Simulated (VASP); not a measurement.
Al, 4 atoms in the cell. The cell holds a slab with vacuum, 4 atoms: a = 2.864 Å, b = 2.864 Å, c = 23.515 Å, α = 90.00°, β = 90.00°, γ = 60.00°. 

```yaml
Program: VASP 6.6.1
Task: single point
Functional: PBE
Dispersion: D3(BJ)
Potentials_or_basis: VASP PAW PBE potentials, release 64 (Al)
Cutoff: 400 eV
k_mesh: 11 × 11 × 1
Occupations: methfessel-paxton, width 0.1 eV
Spin: no spin polarisation
Dipole_correction: no
Further_INCAR_settings: ALGO = Normal; EDIFF = 1e-06; NBANDS = 14; NELMDL = -8
```

Potentials or basis: VASP PAW PBE potentials, release 64 (Al).

Launch:

```console
$ cat potpaw_PBE.64/Al/POTCAR > POTCAR
$ mpirun -np 1 vasp_std > vasp.out
```

Hardware: 1 thread of Intel(R) Xeon(R) Processor (Emerald Rapids), on a shared host.

**Question.** Estimate the wall time of this run.

**Answer.** Run time: 110 s on 1 thread of Intel(R) Xeon(R) Processor (Emerald Rapids), with other jobs on the host, peak memory 0.28 GiB. Counts: scf iterations 26, k points 61.
